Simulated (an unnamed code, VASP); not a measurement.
Two plane-wave programs on Nb3CdB

File INCAR:

```
SYSTEM = Nb3CdB
PREC     = Accurate       ! precision mode
ENCUT    = 600            ! plane-wave cutoff, eV
EDIFF    = 1E-6           ! SCF threshold, eV
ISMEAR   = 0              ! smearing method
SIGMA    = 0.1            ! smearing width, eV
LREAL    = .FALSE.        ! projectors in reciprocal space
LASPH    = .TRUE.         ! aspherical terms in the spheres
NELM     = 100            ! most SCF steps
ALGO     = Normal         ! electronic algorithm
ISIF     = 3              ! what is computed and relaxed
LWAVE    = .FALSE.        ! write WAVECAR
LCHARG   = .FALSE.        ! write CHGCAR
GGA      = PE             ! functional
IBRION   = 2              ! ionic algorithm
NSW      = 90             ! ionic steps
EDIFFG   = -0.04          ! ionic threshold
```

KPOINTS

```
regular mesh
0
G
  4 4 4
  0 0 0
```

The input POSCAR:

```
Nb3CdB
1.0
    4.4096799700      0.0000000000      0.0000000000
    0.0000000000      4.4096799700      0.0000000000
    0.0000000000      0.0000000000      4.4096799700
Nb Cd B
3 1 1
Direct
    0.0000000000      0.5000000000      0.5000000000
    0.5000000000      0.0000000000      0.5000000000
    0.5000000000      0.5000000000      0.0000000000
    0.5000000000      0.5000000000      0.5000000000
    0.0000000000      0.0000000000      0.0000000000
```

Input for the unnamed code:

```yaml
crystal:
  lattice:
    - [4.40967997, 0.0, 0.0]
    - [0.0, 4.40967997, 0.0]
    - [0.0, 0.0, 4.40967997]
  atoms:
    - { symbol: Nb, position: [0.0, 0.5, 0.5] }
    - { symbol: Nb, position: [0.5, 0.0, 0.5] }
    - { symbol: Nb, position: [0.5, 0.5, 0.0] }
    - { symbol: Cd, position: [0.5, 0.5, 0.5] }
    - { symbol: B, position: [0.0, 0.0, 0.0] }
basis:
  ecutwfc: 420
kpoints:
  mp_grid: { grid: [4, 4, 4] }
hamiltonian:
  xc: pbe
scf:
  occupations: { method: gaussian, width: 0.1 }
  lower_state_search: "off"
output:
  forces: true
  stress: true
  eigenvalues: true
relax:
  adjacent_minimum: "off"
  f_tol: 0.04
  max_steps: 70
  cell: { stress_tol: 0.4 }
```

Alike in both runs: task relaxation of cell and atoms; functional PBE; k mesh 4 × 4 × 4; occupations gaussian, width 0.1 eV; no spin polarisation.

```csv
,VASP,unnamed code
version,VASP 6.6.1,unnamed code
potentials or method,"VASP PAW PBE potentials, release 64 (Nb_sv, Cd, B), cutoff 600 eV","scalar-relativistic, plane waves, PAW"
valence electrons in the cell,54,62
```

|  | VASP | unnamed code | unnamed code less VASP |
| --- | --- | --- | --- |
| gap on the k mesh at the Fermi level, each at its own relaxed structure (eV) | none | none | - |
| relaxed volume (Å³/atom) | 23.86 | 23.75 | -0.116 |
| relaxed length of the cell vector where the two differ most in proportion (Å) | 4.923 | 4.915 | -0.0080 |

A gap of «none» marks a metal or a gap that the smearing closes. VASP's potentials hold 54 valence electrons a cell and the unnamed code's 62, so a difference there can come from the potentials and not from the codes.

Noted on VASP's run: the volume moved by over 15 %.

Run times:

- unnamed code: 20 s of wall time on 1 thread of an Arm Neoverse V1, started by `dft run input.yaml --threads 1 --pin off --max-ram 2560MiB --backend cpu --events-out ev --progress --plain --runs-dir out`.

Each time is that of a single run on a shared host, so it is rough. The unnamed code's time covers its whole relaxation, of 8 steps. The unnamed code was a development build. These times show the scale of the cost.
